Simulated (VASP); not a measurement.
# BN (P6_3/mmc) in VASP: electric field gradients with PBE

Aim: the electric field gradients of BN with PBE.

All numbers are computed with VASP 6.6.1; they aren't measurements. Logs are shortened: lines on timing, memory, paths and dates and some standing lists are left out, and cuts for length are marked.

### Step 1. The cell of the first run

It takes space group P6_3/mmc (No. 194, hexagonal). The conventional cell has a = 2.504 Å, b = 2.504 Å, c = 6.661 Å, α = 90.00°, β = 90.00°, γ = 120.00°. Within 1.9 Å of B (site symmetry -6m2) lie 3 N at 1.45 Å. N (site symmetry -6m2) has 3 B at 1.45 Å within 1.9 Å.

### Step 2. Electric field gradients, PBE

INCAR reads:

```
PREC     = Accurate       # precision mode
ENCUT    = 520            # plane-wave cutoff, eV
EDIFF    = 1E-8           # SCF threshold, eV
ISMEAR   = -1             # smearing method
SIGMA    = 0.03           # smearing width, eV
LREAL    = F              # projectors in reciprocal space
LASPH    = T              # aspherical terms in the spheres
NELM     = 120            # most SCF steps
ALGO     = Normal         # electronic algorithm
ISIF     = 2              # what is computed and relaxed
LWAVE    = F              # write WAVECAR
LCHARG   = F              # write CHGCAR
GGA      = PE             # functional
LEFG     = T            
NBANDS   = 16             # bands
GGA_COMPAT= F
```

KPOINTS reads:

```
regular mesh
0
Gamma
  11 11 4
```

POSCAR reads:

```
BN
1.0
    2.5039917043      0.0000000000      0.0000000000
   -1.2519958522      2.1685204268      0.0000000000
    0.0000000000      0.0000000000      6.6612000000
B N
2 2
Direct
    0.3333333333      0.6666666667      0.2500000000
    0.6666666667      0.3333333333      0.7500000000
    0.3333333333      0.6666666667      0.7500000000
    0.6666666667      0.3333333333      0.2500000000
```

Potentials or basis: VASP PAW PBE potentials, release 64 (B, N).

Started as:

```sh
$ cat potpaw_PBE.64/B/POTCAR potpaw_PBE.64/N/POTCAR > POTCAR
$ mpirun -np 1 vasp_std > vasp.out
```

OUTCAR:

```text
PREC = Accurate
   ENCUT = 520
   EDIFF = 1E-8
   ISMEAR = -1
   LREAL = F
   LASPH = T
   NELM = 120
   ISIF = 2
   GGA = PE

 ion  position               nearest neighbor table
   1  0.333  0.667  0.250-   4 1.45   4 1.45   4 1.45
   2  0.667  0.333  0.750-   3 1.45   3 1.45   3 1.45
   3  0.333  0.667  0.750-   2 1.45   2 1.45   2 1.45
   4  0.667  0.333  0.250-   1 1.45   1 1.45   1 1.45

  LATTYP: Found a hexagonal cell.
 ALAT       =     2.5039917043
 C/A-ratio  =     2.6602324555

  Lattice vectors:

 A1 = (   2.5039917043,   0.0000000000,   0.0000000000)
 A2 = (  -1.2519958522,   2.1685204268,   0.0000000000)
 A3 = (   0.0000000000,   0.0000000000,   6.6612000000)

Analysis of symmetry for initial positions (statically):
=====================================================================
 Subroutine PRICEL returns:
 Original cell was already a primitive cell.

 Routine SETGRP: Setting up the symmetry group for a
 hexagonal supercell.

 Subroutine GETGRP returns: Found 24 space group operations
 (whereof 12 operations were pure point group operations)
 out of a pool of 24 trial point group operations.

The static configuration has the point symmetry D_3d.
 The point group associated with its full space group is D_6h.

Analysis of symmetry for dynamics (positions and initial velocities):
=====================================================================
 Subroutine PRICEL returns:
 Original cell was already a primitive cell.

 Routine SETGRP: Setting up the symmetry group for a
 hexagonal supercell.

 Subroutine GETGRP returns: Found 24 space group operations
 (whereof 12 operations were pure point group operations)
 out of a pool of 24 trial point group operations.

The dynamic configuration has the point symmetry D_3d.
 The point group associated with its full space group is D_6h.

 Subroutine INISYM returns: Found 24 space group operations
 (whereof 12 operations are pure point group operations),
 and found     1 'primitive' translations

[... 142 lines left out ...]
  free energy    TOTEN  =       -35.15478011 eV

  energy without entropy =      -35.15478011  energy(sigma->0) =      -35.15478011

 E-fermi :   2.8969     XC(G=0): -10.0491

 val. band max:        2.2771012229   @ k =   0.3636   0.2727   0.0000
 cond. band min:       6.6094456724   @ k =   0.4545   0.0909   0.0000
 fundamental gap:      4.3323444495
 Fermi energy:         2.8968676591

 k-point     1 :       0.0000    0.0000    0.0000
  band No.  band energies     occupation
      1     -15.5471      2.00000
      2     -15.2597      2.00000
      3      -3.9516      2.00000
      4      -1.8580      2.00000
      5       0.9177      2.00000
      6       0.9177      2.00000
[... 433 lines left out ...]
      3      -2.4873      2.00000
      4      -2.4330      2.00000
      5      -2.1567      2.00000
      6      -0.9013      2.00000
[... 8 lines left out ...]
     15      17.1368      0.00000
     16      17.1867      0.00000

 [... further k-points ...]

------------------------ aborting loop because EDIFF is reached ----------------------------------------

  FORCE on cell =-STRESS in cart. coord.  units (eV):
  Direction    XX          YY          ZZ          XY          YZ          ZX
  --------------------------------------------------------------------------------------
  -------------------------------------------------------------------------------------
  Total        0.8430131      0.8430131      0.6095457     -0.0000000      0.0000000     -0.0000000
  in kB       37.3418687     37.3418687     27.0002598     -0.0000000      0.0000000     -0.0000000
  external PRESSURE =      33.8946657 kB  Pullay stress =       0.0000000 kB

 VOLUME and BASIS-vectors are now :
 -----------------------------------------------------------------------------
  energy-cutoff  :      520.00
  volume of cell :       36.17
      direct lattice vectors                 reciprocal lattice vectors
     2.503991704  0.000000000  0.000000000     0.399362345  0.230571958  0.000000000
    -1.251995852  2.168520427  0.000000000     0.000000000  0.461143915  0.000000000
     0.000000000  0.000000000  6.661200000     0.000000000  0.000000000  0.150123101

 POSITION                                       TOTAL-FORCE (eV/Angst)
 -----------------------------------------------------------------------------------
     -0.00000      1.44568      1.66530         0.000000      0.000000      0.000000
      1.25200      0.72284      4.99590         0.000000      0.000000      0.000000
     -0.00000      1.44568      4.99590         0.000000      0.000000      0.000000
      1.25200      0.72284      1.66530        -0.000000     -0.000000      0.000000
 -----------------------------------------------------------------------------------
    total drift:                               -0.000000      0.000000      0.000000

  FREE ENERGIE OF THE ION-ELECTRON SYSTEM (eV)
  ---------------------------------------------------
  free  energy   TOTEN  =       -35.1547801083 eV

  energy  without entropy=      -35.1547801083  energy(sigma->0) =      -35.15478011

 Electric field gradients (V/A^2)
---------------------------------------------------------------------
 ion       V_xx      V_yy      V_zz      V_xy      V_xz      V_yz
---------------------------------------------------------------------
   1     -17.545   -17.545    35.091     0.000    -0.000     0.000
   2     -17.545   -17.545    35.091     0.000     0.000    -0.000
   3      -0.856    -0.857     1.713    -0.001    -0.000     0.000
   4      -0.856    -0.857     1.713    -0.001     0.000    -0.000
---------------------------------------------------------------------

 Electric field gradients after diagonalization (V/A^2)
 (convention: |V_zz| > |V_xx| > |V_yy|)
----------------------------------------------------------------------
 ion       V_xx      V_yy      V_zz     asymmetry (V_yy - V_xx)/ V_zz
----------------------------------------------------------------------
   1     -17.545   -17.545    35.091       0.000
   2     -17.545   -17.545    35.091       0.000
   3      -0.857    -0.856     1.713       0.001
   4      -0.857    -0.856     1.713       0.001
----------------------------------------------------------------------

           NMR quadrupolar parameters

 Cq : quadrupolar parameter    Cq=e*Q*V_zz/h
 eta: asymmetry parameters     (V_yy - V_xx)/ V_zz
 Q  : nuclear electric quadrupole moment in mb (millibarn)
----------------------------------------------------------------------
 ion       Cq(MHz)       eta       Q (mb)
----------------------------------------------------------------------
   1       0.085       0.000       1.000
   2       0.085       0.000       1.000
   3       0.004       0.001       1.000
   4       0.004       0.001       1.000
----------------------------------------------------------------------
```

stdout:

```text
POSCAR found type information on POSCAR B N
 POSCAR found :  2 types and       4 ions
 scaLAPACK will be used
 LDA part: xc-table for (Slater+PW92), standard interpolation
 POSCAR, INCAR and KPOINTS ok, starting setup
 FFT: planning ... GRIDC
 FFT: planning ... GRID_SOFT
 FFT: planning ... GRID
 WAVECAR not read
 entering main loop
ion   1

ion   2

ion   3

ion   4
```

Wall time 23 s (1 thread of Intel Xeon 8481C, shared host); peak memory 0.16 GiB.

What came out:

```
Free energy                             : -35.1548 eV
Pressure                                : 3.4 GPa
Band gap on the k mesh                  : 4.33 eV (least direct gap 4.67 eV)
Largest electric field gradient by atom : B +35.1; N +1.7 V/Å²
```

Stress tensor (GPa, compression positive):
```
3.73 0.00 0.00
0.00 3.73 0.00
0.00 0.00 2.70
```

Levels at points of the mesh, in eV from the valence-band top:
```tsv
k point	band 6	band 7	band 8	band 9	band 10	band 11
(0.00, 0.00, 0.00)	-1.36	-1.32	-1.32	5.21	10.25	11.52
(0.00, 0.00, 0.50)	-1.34	-1.34	-1.34	7.56	7.56	11.58
```

Electric field gradients, principal values (V/Å²):
| atom | least | middle | greatest (by size) |
| --- | --- | --- | --- |
| 1 B | -17.545 | -17.545 | 35.091 |
| 2 B | -17.545 | -17.545 | 35.091 |
| 3 N | -0.856 | -0.857 | 1.713 |
| 4 N | -0.856 | -0.857 | 1.713 |

Caveat: the cell stands under pressure; without QUAD_EFG the Cq values of the log hold for a quadrupole moment of 1 mb, not for the nuclei; this functional lacks dispersion, which binds layers or chains, so the pressure and a relaxed spacing across them are unreliable.
